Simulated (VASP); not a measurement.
Zn:

```
CELL_PARAMETERS angstrom
-1.56904 1.56904 1.56904
1.56904 -1.56904 1.56904
1.56904 1.56904 -1.56904
ATOMIC_POSITIONS crystal
Zn 0.00000 0.00000 0.00000
```

This isn't the form of Zn at room conditions, which is hcp.

- Program: VASP 6.6.1
- Task: relaxation of cell and atoms
- Functional: LDA
- Potentials or basis: VASP PAW LDA potentials, release 64 (Zn)
- Cutoff: 500 eV
- k mesh: 10 × 10 × 10
- Occupations: fermi-dirac, width 0.1 eV
- Spin: no spin polarisation

At the start: pressure -7.9 GPa; volume 15.45 Å³/atom.

Q: How do energy, volume and symmetry change on relaxing?

A: Over 4 steps the energy falls by 44.8 meV/atom and the volume is 13.85 Å³/atom (-10.4 %); space group Im-3m (No. 229, to 0.1 Å) before and after.

The path:
| step | energy change (eV) | largest force (eV/Å) | pressure (GPa) | volume (Å³) |
| --- | --- | --- | --- | --- |
| 1 | 0.0000 | 0.0000 | -7.94 | 15.45 |
| 2 | -0.0447 | 0.0000 | 0.09 | 13.80 |
| 3 | -0.0448 | 0.0000 | 0.16 | 13.81 |
| 4 | -0.0448 | 0.0000 | -0.05 | 13.85 |

Final structure:
```xyz
1
Lattice="-1.5127 1.5127 1.5127 1.5127 -1.5127 1.5127 1.5127 1.5127 -1.5127" Properties=species:S:1:pos:R:3 pbc="T T T"
Zn    0.0000    0.0000    0.0000
```

Run time: the LDA cell relaxation behind this took 18 s of wall time on one MPI rank of Intel Xeon 8481C. Command: `mpirun -np 1 vasp_std > vasp.out`. The host was shared with other jobs.
